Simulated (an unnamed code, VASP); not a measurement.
**SnGe5 in VASP and in the unnamed code**

INCAR

```
ALGO = Normal
EDIFF = 1E-6
EDIFFG = -0.04
ENCUT = 600
GGA = PE
IBRION = 2
ISIF = 3
ISMEAR = 0
LASPH = True
LCHARG = False
LREAL = False
LWAVE = False
NELM = 100
NSW = 90
PREC = Accurate
SIGMA = 0.1
```

Contents of KPOINTS:

```
k-points
0
Gamma
  6 6 1
```

File POSCAR:

```
SnGe5
1.0
    3.0843953900      0.0000000000      0.0000000000
   -1.5421977000      2.6711647600      0.0000000000
    0.0000000000      0.0000000000     15.1103897500
Sn Ge
1 5
Direct
    0.0000000000      0.0000000000      0.0000000000
    0.6666666700      0.3333333300      0.6666666700
    0.0000000000      0.0000000000      0.5000000000
    0.3333333300      0.6666666700      0.3333333300
    0.6666666700      0.3333333300      0.1666666700
    0.3333333300      0.6666666700      0.8333333300
```

Input for the unnamed code:

```yaml
crystal:
  lattice:
    - [3.08439539, 0.0, 0.0]
    - [-1.5421977, 2.67116476, 0.0]
    - [0.0, 0.0, 15.11038975]
  atoms:
    - { symbol: Sn, position: [0.0, 0.0, 0.0] }
    - { symbol: Ge, position: [0.66666667, 0.33333333, 0.66666667] }
    - { symbol: Ge, position: [0.0, 0.0, 0.5] }
    - { symbol: Ge, position: [0.33333333, 0.66666667, 0.33333333] }
    - { symbol: Ge, position: [0.66666667, 0.33333333, 0.16666667] }
    - { symbol: Ge, position: [0.33333333, 0.66666667, 0.83333333] }
basis:
  ecutwfc: 420
kpoints:
  mp_grid: { grid: [6, 6, 1] }
hamiltonian:
  xc: pbe
scf:
  occupations: { method: gaussian, width: 0.1 }
  lower_state_search: "off"
output:
  forces: true
  stress: true
  eigenvalues: true
relax:
  adjacent_minimum: "off"
  f_tol: 0.04
  max_steps: 70
  cell: { stress_tol: 0.4 }
```

Alike in both runs: task relaxation of cell and atoms; functional PBE; k mesh 6 × 6 × 1; occupations gaussian, width 0.1 eV; no spin polarisation.

|  | VASP | unnamed code |
| --- | --- | --- |
| version | VASP 6.6.1 | unnamed code |
| potentials or method | VASP PAW PBE potentials, release 64 (Sn_d, Ge_d) | scalar-relativistic, plane waves, PAW |
| plane-wave cutoff (eV) | 600 | 420 |
| valence electrons in the cell | 84 | 84 |

The unnamed code gave:

```
gap on the k mesh at the Fermi level, each at its own relaxed structure (eV)  : none
relaxed volume (Å³/atom)                                                      : 21.61
relaxed length of the cell vector where the two differ most in proportion (Å) : 14.565
```

**Question.** What did VASP give for the same quantities?

**Answer.** gap on the k mesh at the Fermi level, each at its own relaxed structure (eV): none; relaxed volume (Å³/atom): 21.13; relaxed length of the cell vector where the two differ most in proportion (Å): 13.192.

A gap of «none» marks a metal or a gap that the smearing closes. One of these differences is far larger than is usual between the two programs; its cause wasn't traced.

The k mesh is coarse, so the values compare programs but aren't converged.

Cost of the runs:

|  | VASP | unnamed code |
| --- | --- | --- |
| wall time | not given | 19 s |
| run on | 1 core | 1 thread |
| processor | Intel Xeon 8259CL | Intel Xeon 6975P-C (Granite Rapids) |
| launch command | `mpirun -np 1 vasp_std > vasp.out` | `dft run input.yaml --threads 1 --pin off --max-ram 2560MiB --backend cpu --events-out ev --progress --plain --runs-dir out` |

Each time is that of a single run on a host shared with other jobs, which can slow it. The unnamed code's time covers its whole relaxation, of 11 steps. The unnamed code was a development build. These times show the scale of the cost.
